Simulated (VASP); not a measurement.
# TiC (Fm-3m) in VASP: notebook

Runs on TiC. Level: LDA. Tasks: single point.

All numbers are computed with VASP 6.6.1; they aren't measurements. Logs are shortened: lines on timing, memory, paths and dates and some standing lists are left out, and cuts for length are marked.

## 1. The cell of the first run

It takes space group Fm-3m (No. 225, cubic). The conventional cell has a = 4.375 Å, b = 4.375 Å, c = 4.375 Å, α = 90.00°, β = 90.00°, γ = 90.00°. Ti (site symmetry m-3m) has 6 C at 2.19 Å within 2.9 Å. C (site symmetry m-3m) has 6 Ti at 2.19 Å within 2.9 Å.

## 2. Single point, LDA

File INCAR:

```
PREC = Accurate
ENCUT = 600
EDIFF = 1E-6
ISMEAR = 1
SIGMA = 0.05
LREAL = F
LASPH = T
NELM = 120
ALGO = Normal
ISIF = 2
LWAVE = F
LCHARG = T
GGA = CA
LELF = T
LVHAR = T
NBANDS = 15
GGA_COMPAT = F
```

File KPOINTS:

```
regular mesh
0
Gamma
  11 11 11
```

File POSCAR:

```
TiC
1.0
    0.0000000000      2.1877151007      2.1877151007
    2.1877151007      0.0000000000      2.1877151007
    2.1877151007      2.1877151007      0.0000000000
Ti C
1 1
Direct
    0.0000000000      0.0000000000      0.0000000000
    0.5000000000      0.5000000000      0.5000000000
```

Potentials or basis: VASP PAW LDA potentials, release 64 (Ti_sv, C).

Run with:

```bash
$ cat potpaw_LDA.64/Ti_sv/POTCAR potpaw_LDA.64/C/POTCAR > POTCAR
$ mpirun -np 1 vasp_std > vasp.out
```

OUTCAR:

```text
PREC = Accurate
   ENCUT = 600
   EDIFF = 1E-6
   ISMEAR = 1
   LREAL = F
   LASPH = T
   NELM = 120
   ISIF = 2
   GGA = CA

 ion  position               nearest neighbor table
   1  0.000  0.000  0.000-   2 2.19   2 2.19   2 2.19   2 2.19   2 2.19   2 2.19
   2  0.500  0.500  0.500-   1 2.19   1 2.19   1 2.19   1 2.19   1 2.19   1 2.19

  LATTYP: Found a face centered cubic cell.
 ALAT       =     4.3754302014

  Lattice vectors:

 A1 = (   0.0000000000,   2.1877151007,   2.1877151007)
 A2 = (   2.1877151007,   0.0000000000,   2.1877151007)
 A3 = (   2.1877151007,   2.1877151007,   0.0000000000)

Analysis of symmetry for initial positions (statically):
=====================================================================
 Subroutine PRICEL returns:
 Original cell was already a primitive cell.

 Routine SETGRP: Setting up the symmetry group for a
 face centered cubic supercell.

 Subroutine GETGRP returns: Found 48 space group operations
 (whereof 48 operations were pure point group operations)
 out of a pool of 48 trial point group operations.

The static configuration has the point symmetry O_h .

Analysis of symmetry for dynamics (positions and initial velocities):
=====================================================================
 Subroutine PRICEL returns:
 Original cell was already a primitive cell.

 Routine SETGRP: Setting up the symmetry group for a
 face centered cubic supercell.

 Subroutine GETGRP returns: Found 48 space group operations
 (whereof 48 operations were pure point group operations)
 out of a pool of 48 trial point group operations.

The dynamic configuration has the point symmetry O_h .

 Subroutine INISYM returns: Found 48 space group operations
 (whereof 48 operations are pure point group operations),
 and found     1 'primitive' translations

----------------------------------------------------------------------------------------

                                     Primitive cell

  volume of cell :      20.9412

  direct lattice vectors                    reciprocal lattice vectors
     0.000000000  2.187715101  2.187715101    -0.228548955  0.228548955  0.228548955
     2.187715101  0.000000000  2.187715101     0.228548955 -0.228548955  0.228548955
     2.187715101  2.187715101  0.000000000     0.228548955  0.228548955 -0.228548955

  length of vectors
     3.093896366  3.093896366  3.093896366     0.395858402  0.395858402  0.395858402

  position of ions in fractional coordinates (direct lattice)
     0.000000000  0.000000000  0.000000000
     0.500000000  0.500000000  0.500000000

  ion indices of the primitive-cell ions
[... 88 lines left out ...]
   EMIN   =  10.00;   EMAX   =-10.00  energy-range for DOS
   EFERMI =   0.00;   METHOD = LEGACY
   ISMEAR =     1;   SIGMA  =   0.05  broadening in eV -4-tet -1-fermi 0-gaus
   EFERMI_NEDOS =   21; number of points for ismear=-14 and -15
   IALGO  =     38    algorithm
   IMIX   =      4    mixing-type and parameters
     AMIX     =   0.40;   BMIX     =  1.00
     AMIX_MAG =   1.60;   BMIX_MAG =  1.00
  volume/ion in A,a.u.               =      10.47        70.66
  Fermi-wavevector in a.u.,A,eV,Ry     =   1.496629  2.828218 30.475654  2.239897
  Thomas-Fermi vector in A             =   2.608621
   LORBIT       =      0    0 simple, 1 ext, 2 COOP (PROOUT), +10 PAW based schemes
   GGA     = CA    functional components
   LHFCALC =     F    Hartree Fock is set to
   AEXX    =    0.0000 exact exchange contribution
   IVDW    =     0    specifies the selected vdW correction
   LEPSILON=     F    determine dielectric tensor
   LRPA    =     F    only Hartree local field effects (RPA)
 non-spin polarized calculation
 Methfessel and Paxton  Order N= 1 SIGMA  =   0.05
  energy-cutoff  :      600.00
  volume of cell :       20.94
 maximum number of plane-waves:       725
 NGX is ok and might be reduce to    28

 number of electron      16.0000000 magnetization

 Free energy of the ion-electron system (eV)
  ---------------------------------------------------
  ext. energy  EPLUGINS =         0.00000000
  ---------------------------------------------------
  free energy    TOTEN  =       -20.44456460 eV

  energy without entropy =      -20.44447954  energy(sigma->0) =      -20.44453625

 E-fermi :   8.9924     XC(G=0): -12.8216

 val. band max:        8.8082569159   @ k =   0.4545   0.4545   0.0000
 cond. band min:       9.0075692141   @ k =   0.3636   0.2727   0.0000
 fundamental gap:      0.1993122982
 Fermi energy:         8.9923887298

 k-point     1 :       0.0000    0.0000    0.0000
  band No.  band energies     occupation
      1     -47.0881      2.00000
      2     -23.5106      2.00000
      3     -23.5106      2.00000
      4     -23.5106      2.00000
      5      -3.1949      2.00000
      6       9.4928     -0.00000
      7       9.4928     -0.00000
      8       9.4928     -0.00000
      9      10.5226      0.00000
     10      10.5226      0.00000
     11      10.5261      0.00000
     12      10.5261      0.00000
     13      10.5261      0.00000
     14      19.0345      0.00000
[... 401 lines left out ...]
      2     -23.7623      2.00000
      3     -23.6103      2.00000
      4     -23.5295      2.00000
      5      -1.5199      2.00000
      6       5.7284      2.00000
      7       6.7873      2.00000
      8       6.9884      2.00000
      9      10.3120      0.00000
     10      11.3917      0.00000
     11      12.3080      0.00000
     12      13.0678      0.00000
     13      15.8858      0.00000
     14      20.3525      0.00000
     15      22.1420      0.00000

 [... further k-points ...]

------------------------ aborting loop because EDIFF is reached ----------------------------------------

  FORCE on cell =-STRESS in cart. coord.  units (eV):
  Direction    XX          YY          ZZ          XY          YZ          ZX
  --------------------------------------------------------------------------------------
  -------------------------------------------------------------------------------------
  Total       -2.4449744     -2.4449744     -2.4449744     -0.0000000      0.0000000     -0.0000000
  in kB     -187.0607211   -187.0607211   -187.0607211     -0.0000000      0.0000000     -0.0000000
  external PRESSURE =    -187.0607211 kB  Pullay stress =       0.0000000 kB

 VOLUME and BASIS-vectors are now :
 -----------------------------------------------------------------------------
  energy-cutoff  :      600.00
  volume of cell :       20.94
      direct lattice vectors                 reciprocal lattice vectors
     0.000000000  2.187715101  2.187715101    -0.228548955  0.228548955  0.228548955
     2.187715101  0.000000000  2.187715101     0.228548955 -0.228548955  0.228548955
     2.187715101  2.187715101  0.000000000     0.228548955  0.228548955 -0.228548955

 POSITION                                       TOTAL-FORCE (eV/Angst)
 -----------------------------------------------------------------------------------
      0.00000      0.00000      0.00000         0.000000      0.000000      0.000000
      2.18772      2.18772      2.18772        -0.000000     -0.000000     -0.000000
 -----------------------------------------------------------------------------------
    total drift:                               -0.000000      0.000000      0.000000

  FREE ENERGIE OF THE ION-ELECTRON SYSTEM (eV)
  ---------------------------------------------------
  free  energy   TOTEN  =       -20.4445646036 eV

  energy  without entropy=      -20.4444795384  energy(sigma->0) =      -20.44453625
```

stdout:

```text
POSCAR found type information on POSCAR TiC
 POSCAR found :  2 types and       2 ions
 scaLAPACK will be used
 LDA part: xc-table for (Slater(with rela. corr.)+CA(PZ))
 , standard interpolation
 POSCAR, INCAR and KPOINTS ok, starting setup
 FFT: planning ... GRIDC
 FFT: planning ... GRID_SOFT
 FFT: planning ... GRID
 WAVECAR not read
 entering main loop
```

It took 27 s on 1 thread of Intel Xeon 8481C, shared host; peak memory 0.16 GiB.

Results:

```yaml
Free_energy: -20.4446 eV
Pressure: -18.7 GPa
Band_gap_on_the_k_mesh: zero (bands 8 and 9 overlap by 1.02 eV)
```

Levels at points of the mesh, in eV from the Fermi level:
```
           k point  band 5  band 6  band 7  band 8  band 9  band 10  band 11  band 12
(0.00, 0.00, 0.00)  -12.19    0.50    0.50    0.50    1.53     1.53     1.53     1.53
```

Caveat: the cell stands under tension.

## 3. Single point, LDA

This run uses another cell than the first one, of 10.07 Å³/atom.

File INCAR:

```
SYSTEM = TiC
  ALGO = Normal
  EDIFF = 1E-6
  ENCUT = 600
  GGA = CA
  GGA_COMPAT = .False.
  ISIF = 2
  ISMEAR = 1
  LASPH = .True.
  LCHARG = .False.
  LREAL = .False.
  LWAVE = .False.
  NBANDS = 15
  NELM = 120
  PREC = Accurate
  SIGMA = 0.05
```

File KPOINTS:

```
k-points
0
Gamma
  11 11 11
  0 0 0
```

File POSCAR:

```
TiC
1.0
    0.0000000000      2.1593000000      2.1593000000
    2.1593000000      0.0000000000      2.1593000000
    2.1593000000      2.1593000000      0.0000000000
Ti C
1 1
Direct
    0.0000000000      0.0000000000      0.0000000000
    0.5000000000      0.5000000000      0.5000000000
```

Potentials or basis: VASP PAW LDA potentials, release 64 (Ti_sv, C).

Run with:

```bash
$ cat potpaw_LDA.64/Ti_sv/POTCAR potpaw_LDA.64/C/POTCAR > POTCAR
$ mpirun -np 1 vasp_std > vasp.out
```

Run time: 9 s. Hardware: 1 thread of Intel Xeon 8481C, shared host; peak memory 0.14 GiB.

It converged, with:

| Item | Value |
| --- | --- |
| Free energy | -20.5159 eV |
| Pressure | -10.0 GPa |
| Band gap on the k mesh | zero (bands 8 and 9 overlap by 1.04 eV) |

Levels at points of the mesh, in eV from the Fermi level:
```tsv
k point	band 6	band 7	band 8	band 9	band 10	band 11
(0.00, 0.00, 0.00)	0.51	0.51	0.51	1.58	1.58	1.58
```

Caveat: the cell stands under tension.

The gap in the log of VASP goes by the Fermi energy; the results here count the filled bands.